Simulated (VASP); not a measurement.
# Si64C (a cell with a defect) in VASP: notebook

Aim: see how the results for Si64C (a cell with a defect) move with the level of theory and the settings. Levels: PBEsol, r2SCAN. Tasks: single point.

Everything below comes from runs of VASP 6.6.1. Logs are shortened: lines on timing, memory, paths and dates and some standing lists are left out, and cuts for length are marked.

## 1. The cell of the first run

The cell holds a defect, 65 atoms: a = 10.866 Å, b = 10.866 Å, c = 10.866 Å, α = 90.00°, β = 90.00°, γ = 90.00°.

## 2. Single point, PBEsol, collinear spin

Input file INCAR:

```
ALGO = Normal
EDIFF = 1E-7
ENCUT = 520
GGA = PS
ISIF = 2
ISMEAR = -1
ISPIN = 2
ISYM = 0
LASPH = T
LCHARG = T
LELF = T
LORBIT = 11
LREAL = Auto
LUSENCCL = F
LVHAR = T
LWAVE = F
MAGMOM = 0 0 0 0 0 0 0 0.167 0 0 0 0 0 0 0 0.167 0 0 0 0 0 0 0 0 0 0.167 0 0 0 0 0 0 0 0 0 0 0 0 0 0 0 0 0.167 0 0 0 0 0 0 0 0 0 0 0 0 0 0 0 0 0 0.167 0 0 0 0.167
NBANDS = 172
NELECT = 259.0
NELM = 150
PREC = Accurate
SIGMA = 0.05
```

Input file KPOINTS:

```
Automatic mesh
0
Gamma
  1 1 1
  0.25 0.25 0.25
```

Input file POSCAR:

```
Si64C
1.0
   10.8655790000      0.0000000000      0.0000000000
    0.0000000000     10.8655790000      0.0000000000
    0.0000000000      0.0000000000     10.8655790000
Si C
64 1
Direct
    0.0015550000      0.0012860000      0.0010010000
    0.9935470000      0.9933090000      0.4985940000
    0.0022390000      0.5020360000      0.0013330000
    0.0013230000      0.5007790000      0.5011720000
    0.5023180000      0.0019370000      0.0013200000
    0.5010650000      0.0010970000      0.5011160000
    0.5014150000      0.5011930000      0.0004180000
    0.4105630000      0.4103400000      0.4512100000
    0.1259890000      0.1257260000      0.1272250000
    0.1090520000      0.1087740000      0.6364380000
    0.1315680000      0.6224750000      0.1342600000
    0.1294340000      0.6254810000      0.6230460000
    0.6227810000      0.1312830000      0.1341340000
    0.6257270000      0.1291690000      0.6230860000
    0.6307670000      0.6304670000      0.1171220000
    0.6131680000      0.6129230000      0.6014360000
    0.2518990000      0.2516830000      0.0040860000
    0.2302050000      0.2299770000      0.5116860000
    0.2520230000      0.7464530000      0.0034720000
    0.2622510000      0.7461060000      0.5001120000
    0.7467600000      0.2517650000      0.0034000000
    0.7463270000      0.2619560000      0.5000770000
    0.7550240000      0.7548040000      0.9929580000
    0.7477330000      0.7474940000      0.4995480000
    0.3778970000      0.3775580000      0.1289550000
    0.3477230000      0.3474490000      0.6466550000
    0.3750730000      0.8784210000      0.1232650000
    0.3761030000      0.8770860000      0.6278210000
    0.8786260000      0.3748350000      0.1232670000
    0.8772060000      0.3758870000      0.6278300000
    0.8768870000      0.8765600000      0.1249700000
    0.8709300000      0.8706220000      0.6251730000
    0.2519740000      0.0016650000      0.2512520000
    0.2491210000      0.9963240000      0.7561660000
    0.2662760000      0.4987610000      0.2685610000
    0.2462070000      0.5008610000      0.7547130000
    0.7535130000      0.0047320000      0.2491860000
    0.7503260000      0.0021400000      0.7472860000
    0.7613820000      0.5109600000      0.2405400000
    0.7434780000      0.4998920000      0.7419300000
    0.3715460000      0.1264880000      0.3826920000
    0.3740630000      0.1241600000      0.8791560000
    0.4101560000      0.6344790000      0.3780890000
    0.3769120000      0.6245570000      0.8748620000
    0.8733830000      0.1309860000      0.3773710000
    0.8706640000      0.1242640000      0.8798670000
    0.8805250000      0.6299450000      0.3758190000
    0.8750990000      0.6244350000      0.8695390000
    0.0019210000      0.2517520000      0.2512180000
    0.9965890000      0.2489060000      0.7560690000
    0.0050030000      0.7532270000      0.2492800000
    0.0024120000      0.7500090000      0.7473220000
    0.4991880000      0.2658590000      0.2684080000
    0.5011100000      0.2459110000      0.7547670000
    0.5112620000      0.7611960000      0.2404020000
    0.5000980000      0.7432820000      0.7418650000
    0.1267030000      0.3712840000      0.3827200000
    0.1244280000      0.3738260000      0.8790990000
    0.1312580000      0.8731320000      0.3774520000
    0.1245170000      0.8703330000      0.8799390000
    0.6344960000      0.4098690000      0.3781560000
    0.6247660000      0.3766760000      0.8748760000
    0.6302340000      0.8803040000      0.3757460000
    0.6246890000      0.8748480000      0.8694550000
    0.5320130000      0.5319330000      0.4639310000
```

Potentials or basis: VASP PAW PBE potentials, release 64 (Si, C).

Launch:

```bash
cat potpaw_PBE.64/Si/POTCAR potpaw_PBE.64/C/POTCAR > POTCAR
mpirun -np 1 vasp_std > vasp.out
```

OUTCAR:

```text
EDIFF = 1E-7
   ENCUT = 520
   GGA = PS
   ISIF = 2
   ISMEAR = -1
   ISPIN = 2
   ISYM = 0
   LASPH = T
   LORBIT = 11
   LREAL = Auto
   NELECT = 259.0
   NELM = 150
   PREC = Accurate

 ion  position               nearest neighbor table
   1  0.002  0.001  0.001-  31 2.34   9 2.35  60 2.35  46 2.35
   2  0.994  0.993  0.499-  10 2.32  32 2.33  59 2.38  45 2.38
   3  0.002  0.502  0.001-  58 2.34  29 2.34  48 2.39  11 2.40
   4  0.001  0.501  0.501-  57 2.34  12 2.35  47 2.36  30 2.36
   5  0.502  0.002  0.001-  42 2.34  27 2.34  64 2.39  13 2.40
   6  0.501  0.001  0.501-  41 2.34  14 2.35  63 2.36  28 2.36
   7  0.501  0.501  0.000-  62 2.34  44 2.34  15 2.36  25 2.36
   8  0.411  0.410  0.451-  65 1.87  26 2.33  61 2.56  43 2.56  35 2.71  53 2.71  18 2.85
   9  0.126  0.126  0.127-  33 2.35  49 2.35  17 2.35   1 2.35
  10  0.109  0.109  0.636-  18 2.30   2 2.32  50 2.35  34 2.35
  11  0.132  0.622  0.134-  51 2.34  19 2.36   3 2.40  35 2.47
  12  0.129  0.625  0.623-  36 2.34   4 2.35  52 2.36  20 2.36
  13  0.623  0.131  0.134-  37 2.34  21 2.36   5 2.40  53 2.46
  14  0.626  0.129  0.623-  54 2.34   6 2.35  38 2.36  22 2.36
  15  0.631  0.630  0.117-  23 2.34  55 2.34  39 2.34   7 2.36
  16  0.613  0.613  0.601-  65 1.95  24 2.35  40 2.42  56 2.42
  17  0.252  0.252  0.004-  58 2.35  42 2.35   9 2.35  25 2.36
  18  0.230  0.230  0.512-  10 2.30  26 2.33  57 2.36  41 2.36   8 2.85
  19  0.252  0.746  0.003-  60 2.35  27 2.35  11 2.36  44 2.36
  20  0.262  0.746  0.500-  28 2.34  12 2.36  59 2.39  43 2.41
  21  0.747  0.252  0.003-  46 2.35  29 2.35  13 2.36  62 2.36
  22  0.746  0.262  0.500-  30 2.34  14 2.36  45 2.39  61 2.41
  23  0.755  0.755  0.993-  15 2.34  48 2.35  64 2.35  31 2.36
  24  0.748  0.747  0.500-  32 2.33  16 2.35  47 2.35  63 2.35
[... 27 lines left out ...]
  52  0.002  0.750  0.747-  32 2.35  48 2.35  60 2.35  12 2.36
  53  0.499  0.266  0.268-  25 2.35  41 2.40  61 2.46  13 2.46   8 2.71
  54  0.501  0.246  0.755-  26 2.32  42 2.34  14 2.34  62 2.35
  55  0.511  0.761  0.240-  43 2.31  27 2.33  15 2.34  63 2.35
  56  0.500  0.743  0.742-  28 2.34  44 2.35  64 2.41  16 2.42
  57  0.127  0.371  0.383-   4 2.34  49 2.36  18 2.36  35 2.40
  58  0.124  0.374  0.879-   3 2.34  36 2.34  17 2.35  50 2.36
  59  0.131  0.873  0.377-  51 2.35  33 2.36   2 2.38  20 2.39
  60  0.125  0.870  0.880-  34 2.35  19 2.35   1 2.35  52 2.35
  61  0.634  0.410  0.378-  65 1.97  39 2.31  22 2.41  53 2.46   8 2.56
  62  0.625  0.377  0.875-   7 2.34  54 2.35  40 2.35  21 2.36
  63  0.630  0.880  0.376-  55 2.35  37 2.35  24 2.35   6 2.36
  64  0.625  0.875  0.869-  23 2.35  38 2.35   5 2.39  56 2.41
  65  0.532  0.532  0.464-   8 1.87  16 1.95  43 1.97  61 1.97

IMPORTANT INFORMATION: All symmetrisations will be switched off!
NOSYMM: (Re-)initialisation of all symmetry stuff for point group C_1.

[... 246 lines left out ...]

 E-fermi :   5.7076     XC(G=0):  -9.5787

 val. band max:        5.6430094302   @ k =  -0.2500  -0.2500   0.2500
 cond. band min:       5.7152811750   @ k =   0.2500   0.2500   0.2500
 fundamental gap:      0.0722717448
 Fermi energy:         5.7076260199

 spin component 1

 k-point     1 :       0.2500    0.2500    0.2500
  band No.  band energies     occupation
      1      -7.8050      1.00000
      2      -5.8740      1.00000
      3      -5.4545      1.00000
      4      -5.3909      1.00000
      5      -5.2240      1.00000
      6      -4.9443      1.00000
[... 565 lines left out ...]
    140       7.5494      0.00000
    141       7.6414      0.00000
 Fermi energy:         5.7076260199

 spin component 2

 k-point     1 :       0.2500    0.2500    0.2500
  band No.  band energies     occupation
      1      -7.8049      1.00000
      2      -5.8740      1.00000
      3      -5.4545      1.00000
      4      -5.3909      1.00000
      5      -5.2240      1.00000
      6      -4.9443      1.00000
[... 565 lines left out ...]
    140       7.5494      0.00000
    141       7.6414      0.00000
 [bands above 141 left out]

------------------------ aborting loop because EDIFF is reached ----------------------------------------

  FORCE on cell =-STRESS in cart. coord.  units (eV):
  Direction    XX          YY          ZZ          XY          YZ          ZX
  --------------------------------------------------------------------------------------
  -------------------------------------------------------------------------------------
  Total       -9.9043638     -9.9193152    -14.5789333      6.8189481     -6.4540942     -6.4879319
  in kB      -12.3702520    -12.3889258    -18.2086484      8.5166607     -8.0609692     -8.1032314
  external PRESSURE =     -14.3226087 kB  Pullay stress =       0.0000000 kB

 VOLUME and BASIS-vectors are now :
 -----------------------------------------------------------------------------
  energy-cutoff  :      520.00
  volume of cell :     1282.80
      direct lattice vectors                 reciprocal lattice vectors
    10.865579000  0.000000000  0.000000000     0.092033752  0.000000000  0.000000000
     0.000000000 10.865579000  0.000000000     0.000000000  0.092033752  0.000000000
     0.000000000  0.000000000 10.865579000     0.000000000  0.000000000  0.092033752

 POSITION                                       TOTAL-FORCE (eV/Angst)
 -----------------------------------------------------------------------------------
      0.01690      0.01397      0.01088         0.006876      0.007304      0.001080
     10.79546     10.79288      5.41751         0.002532      0.002438      0.042972
      0.02433      5.45491      0.01448         0.044755      0.073405      0.044574
      0.01438      5.44125      5.44552         0.011079      0.021889      0.031103
      5.45798      0.02105      0.01434         0.071727      0.046252      0.040354
      5.44436      0.01192      5.44492         0.019310      0.012289      0.033015
[... 57 lines left out ...]
      6.78761      9.50573      9.44713        -0.050465     -0.056453     -0.056602
      5.78063      5.77976      5.04088         0.173789      0.164097      0.203535
 -----------------------------------------------------------------------------------
    total drift:                                0.006548      0.002077     -0.017759

  FREE ENERGIE OF THE ION-ELECTRON SYSTEM (eV)
  ---------------------------------------------------
  free  energy   TOTEN  =      -379.5489936675 eV

  energy  without entropy=     -379.4701663068  energy(sigma->0) =     -379.50957999

 total charge

# of ion       s       p       d       tot
------------------------------------------
    1        0.752   0.935   0.000   1.687
    2        0.754   0.928   0.000   1.682
    3        0.754   0.917   0.000   1.671
    4        0.752   0.934   0.000   1.685
    5        0.754   0.917   0.000   1.672
    6        0.752   0.933   0.000   1.685
[... 57 lines left out ...]
   64        0.753   0.910   0.000   1.664
   65        0.840   1.574   0.000   2.414
--------------------------------------------------
tot         49.109  60.742   0.000 109.850

 magnetization (x)

# of ion       s       p       d       tot
------------------------------------------
    1       -0.000  -0.000   0.000  -0.000
    2       -0.000   0.000   0.000  -0.000
    3        0.000   0.000   0.000   0.000
    4       -0.000   0.000   0.000   0.000
    5        0.000   0.000   0.000   0.000
    6       -0.000   0.000   0.000   0.000
[... 57 lines left out ...]
   64       -0.000   0.000   0.000   0.000
   65        0.000   0.000   0.000   0.000
--------------------------------------------------
tot          0.000   0.000   0.000   0.000
```

Run time: 4.6 min. Hardware: 1 × NVIDIA H100 80GB with 1 thread of AMD EPYC 7R13 (Zen 3), shared host; peak memory 2.6 GiB.

What came out:

```
Free energy                                           : -379.5490 eV
Largest force                                         : 0.314 eV/Å
Net moment                                            : 0.00 μB per cell
Valence electrons inside the program's atomic spheres : Si 1.69, 1.68, 1.67, 1.63, 1.71, 1.66, 1.70, 1.72, 1.64 (each value once); C 2.41
```

Forces in eV/Å, atoms in the order of the input:
```
Si   0.007  0.007  0.001
Si   0.003  0.002  0.043
Si   0.045  0.073  0.045
Si   0.011  0.022  0.031
Si   0.072  0.046  0.040
Si   0.019  0.012  0.033
Si   0.023  0.023  0.036
Si  -0.016 -0.008  0.135
Si  -0.019 -0.017 -0.028
Si  -0.009 -0.007 -0.047
Si  -0.028 -0.091 -0.055
Si  -0.022 -0.029 -0.030
Si  -0.087 -0.032 -0.054
Si  -0.026 -0.023 -0.032
Si  -0.026 -0.025 -0.003
Si  -0.034 -0.026 -0.052
Si   0.044  0.040  0.046
Si  -0.022 -0.028  0.054
Si   0.017  0.022  0.010
Si  -0.016  0.026  0.001
Si   0.022  0.017  0.010
Si   0.020 -0.012  0.002
Si   0.015  0.014  0.012
Si   0.000  0.002  0.011
Si  -0.031 -0.030 -0.033
Si  -0.002 -0.005 -0.163
Si  -0.042 -0.043 -0.011
Si  -0.035  0.002 -0.016
Si  -0.042 -0.040 -0.009
Si   0.006 -0.038 -0.016
Si  -0.002  0.002 -0.001
Si  -0.017 -0.016  0.008
Si   0.059  0.025  0.054
Si   0.030 -0.004  0.006
Si  -0.054 -0.044 -0.009
Si  -0.005  0.084  0.030
Si   0.018  0.011  0.100
Si  -0.005  0.021  0.050
Si   0.023  0.023 -0.017
Si   0.020  0.131  0.044
Si   0.043  0.025 -0.120
Si  -0.036 -0.026  0.000
Si  -0.067 -0.100  0.050
Si  -0.043 -0.009 -0.025
Si   0.012 -0.013 -0.077
Si   0.012 -0.009 -0.035
Si  -0.001 -0.011 -0.078
Si  -0.056 -0.050 -0.060
Si   0.024  0.056  0.054
Si  -0.005  0.030  0.008
Si   0.010  0.017  0.100
Si   0.022 -0.005  0.049
Si  -0.053 -0.053 -0.006
Si   0.083 -0.004  0.027
Si   0.025  0.023 -0.014
Si   0.131  0.019  0.045
Si   0.022  0.040 -0.119
Si  -0.028 -0.036 -0.001
Si  -0.015  0.011 -0.081
Si  -0.010  0.013 -0.038
Si  -0.085 -0.064  0.044
Si  -0.009 -0.043 -0.024
Si  -0.012 -0.005 -0.075
Si  -0.050 -0.056 -0.057
C    0.174  0.164  0.204
```

Caveat: the cell carries a net charge on a neutralising background, which shifts energy and pressure; the cell is charged against a uniform background, so pressure and absolute levels hang on convention; the PAW data sets were made with another functional, which shifts forces and pressure a little.

## 3. Single point, r2SCAN, collinear spin

POSCAR is that of step 2.

Input file INCAR.step1:

```
SYSTEM = Si64C
PREC = Accurate ; ENCUT = 520
ISMEAR = -1 ; SIGMA = 0.05
LREAL = Auto ; LASPH = .TRUE.
NELM = 150 ; ISPIN = 2
MAGMOM = 0 0 0 0 0 0 0 0.167 0 0 0 0 0 0 0 0.167 0 0 0 0 0 0 0 0 0 0.167 0 0 0 0 0 0 0 0 0 0 0 0 0 0 0 0 0.167 0 0 0 0 0 0 0 0 0 0 0 0 0 0 0 0 0 0.167 0 0 0 0.167 ; NBANDS = 172
NELECT = 259.0 ; ISYM = 0
GGA = PE ; ALGO = Normal
EDIFF = 1E-4 ; LWAVE = .TRUE.
LCHARG = .FALSE. ; LUSENCCL = .FALSE.
```

Input file INCAR.step2:

```
SYSTEM = Si64C
PREC = Accurate ; ENCUT = 520
EDIFF = 1E-6 ; ISMEAR = -1
SIGMA = 0.05 ; LREAL = Auto
LASPH = .TRUE. ; NELM = 150
ALGO = Normal ; ISIF = 2
LWAVE = .FALSE. ; LCHARG = .FALSE.
ISPIN = 2 ; MAGMOM = 0 0 0 0 0 0 0 0.167 0 0 0 0 0 0 0 0.167 0 0 0 0 0 0 0 0 0 0.167 0 0 0 0 0 0 0 0 0 0 0 0 0 0 0 0 0.167 0 0 0 0 0 0 0 0 0 0 0 0 0 0 0 0 0 0.167 0 0 0 0.167
LORBIT = 11 ; METAGGA = R2SCAN
LMIXTAU = .TRUE. ; NBANDS = 172
NELECT = 259.0 ; ISYM = 0
ISTART = 1 ; LUSENCCL = .FALSE.
```

KPOINTS is that of step 2.

Potentials or basis: VASP PAW PBE potentials, release 64 (Si, C).

Launch:

```bash
cat potpaw_PBE.64/Si/POTCAR potpaw_PBE.64/C/POTCAR > POTCAR
cp INCAR.step1 INCAR
mpirun -np 1 vasp_std > vasp.out
cp INCAR.step2 INCAR
mpirun -np 1 vasp_std > vasp.out
```

OUTCAR:

```text
SYSTEM = Si64C
   PREC = Accurate
   ENCUT = 520
   EDIFF = 1E-6
   ISMEAR = -1
   LREAL = Auto
   LASPH = .TRUE.
   NELM = 150
   ISIF = 2
   ISPIN = 2
   LORBIT = 11
   METAGGA = R2SCAN
   NELECT = 259.0
   ISYM = 0
   ISTART = 1

 ion  position               nearest neighbor table
   1  0.002  0.001  0.001-  31 2.34   9 2.35  60 2.35  46 2.35
   2  0.994  0.993  0.499-  10 2.32  32 2.33  59 2.38  45 2.38
   3  0.002  0.502  0.001-  58 2.34  29 2.34  48 2.39  11 2.40
   4  0.001  0.501  0.501-  57 2.34  12 2.35  47 2.36  30 2.36
   5  0.502  0.002  0.001-  42 2.34  27 2.34  64 2.39  13 2.40
[... 1501 lines left out ...]
      0.02433      5.45491      0.01448         0.044842      0.004779      0.055128
      0.01438      5.44125      5.44552         0.028312      0.024657      0.043923
      5.45798      0.02105      0.01434         0.002719      0.046963      0.050627
      5.44436      0.01192      5.44492         0.021585      0.029719      0.046264
[... 57 lines left out ...]
      6.78761      9.50573      9.44713         0.003844     -0.043963     -0.054409
      5.78063      5.77976      5.04088         0.049308      0.039381      0.222387
 -----------------------------------------------------------------------------------
    total drift:                                0.006993      0.002462     -0.017832

  FREE ENERGIE OF THE ION-ELECTRON SYSTEM (eV)
  ---------------------------------------------------
  free  energy   TOTEN  =      -573.0003913216 eV

  energy  without entropy=     -572.9294384710  energy(sigma->0) =     -572.96491490

 total charge

# of ion       s       p       d       tot
------------------------------------------
    1        0.745   0.962   0.000   1.707
    2        0.746   0.955   0.000   1.701
    3        0.746   0.944   0.000   1.691
    4        0.745   0.960   0.000   1.705
    5        0.746   0.944   0.000   1.691
    6        0.745   0.960   0.000   1.705
[... 57 lines left out ...]
   64        0.746   0.937   0.000   1.683
   65        0.854   1.583   0.000   2.438
--------------------------------------------------
tot         48.649  62.437   0.000 111.087

 magnetization (x)

# of ion       s       p       d       tot
------------------------------------------
    1        0.000   0.000   0.000   0.000
    2        0.000   0.000   0.000   0.000
    3        0.000  -0.000   0.000  -0.000
    4       -0.000  -0.000   0.000  -0.000
    5        0.000  -0.000   0.000  -0.000
    6       -0.000  -0.000   0.000  -0.000
[... 57 lines left out ...]
   64        0.000   0.000   0.000   0.000
   65        0.000   0.000   0.000   0.000
--------------------------------------------------
tot          0.000  -0.000   0.000  -0.000
```

It took 8.8 min on 1 × NVIDIA H100 80GB with 1 thread of AMD EPYC 7R13 (Zen 3), shared host; peak memory 2.9 GiB.

Results:

```
Free energy                                           : -573.0004 eV
Largest force                                         : 0.472 eV/Å
Net moment                                            : 0.00 μB per cell
Valence electrons inside the program's atomic spheres : Si 1.71, 1.70, 1.69, 1.64, 1.73, 1.68, 1.72, 1.74, 1.65 (each value once); C 2.44
```

Forces in eV/Å, atoms in the order of the input:
```
Si  -0.015 -0.014  0.024
Si   0.007  0.007  0.113
Si   0.045  0.005  0.055
Si   0.028  0.025  0.044
Si   0.003  0.047  0.051
Si   0.022  0.030  0.046
Si   0.033  0.032  0.034
Si   0.266  0.274  0.277
Si  -0.012 -0.010 -0.030
Si   0.042  0.045 -0.122
Si  -0.058 -0.012 -0.097
Si  -0.025 -0.044 -0.018
Si  -0.008 -0.061 -0.095
Si  -0.041 -0.026 -0.021
Si  -0.003 -0.001 -0.002
Si   0.047  0.055 -0.003
Si   0.028  0.023  0.056
Si  -0.020 -0.026  0.127
Si   0.020  0.031  0.018
Si  -0.034  0.063  0.036
Si   0.031  0.020  0.018
Si   0.058 -0.030  0.037
Si  -0.016 -0.018  0.027
Si   0.009  0.010  0.004
Si  -0.022 -0.020 -0.032
Si   0.015  0.013 -0.321
Si  -0.003 -0.046 -0.001
Si  -0.025 -0.022 -0.026
Si  -0.044 -0.002  0.001
Si  -0.017 -0.028 -0.027
Si   0.024  0.029 -0.031
Si  -0.001  0.000 -0.015
Si   0.050  0.025  0.051
Si   0.005 -0.029  0.006
Si  -0.069 -0.125 -0.076
Si  -0.005  0.053  0.013
Si  -0.011  0.017  0.144
Si  -0.024  0.003  0.065
Si  -0.032 -0.002  0.019
Si   0.038  0.078  0.060
Si   0.033 -0.047 -0.120
Si  -0.008 -0.033  0.009
Si  -0.106 -0.103  0.022
Si  -0.044 -0.024 -0.031
Si   0.025 -0.030 -0.116
Si   0.033  0.005 -0.054
Si   0.002 -0.015 -0.109
Si  -0.043  0.004 -0.059
Si   0.023  0.047  0.051
Si  -0.031  0.005  0.009
Si   0.016 -0.012  0.143
Si   0.004 -0.023  0.064
Si  -0.135 -0.067 -0.072
Si   0.051 -0.003  0.010
Si  -0.001 -0.032  0.023
Si   0.079  0.037  0.062
Si  -0.050  0.030 -0.118
Si  -0.035 -0.009  0.009
Si  -0.032  0.024 -0.121
Si   0.003  0.034 -0.057
Si  -0.086 -0.103  0.015
Si  -0.023 -0.044 -0.030
Si  -0.015 -0.002 -0.106
Si   0.004 -0.044 -0.054
C    0.049  0.039  0.222
```

Caveat: the cell carries a net charge on a neutralising background, which shifts energy and pressure; the cell is charged against a uniform background, so pressure and absolute levels hang on convention; the PAW data sets were made with another functional, which shifts forces and pressure a little.
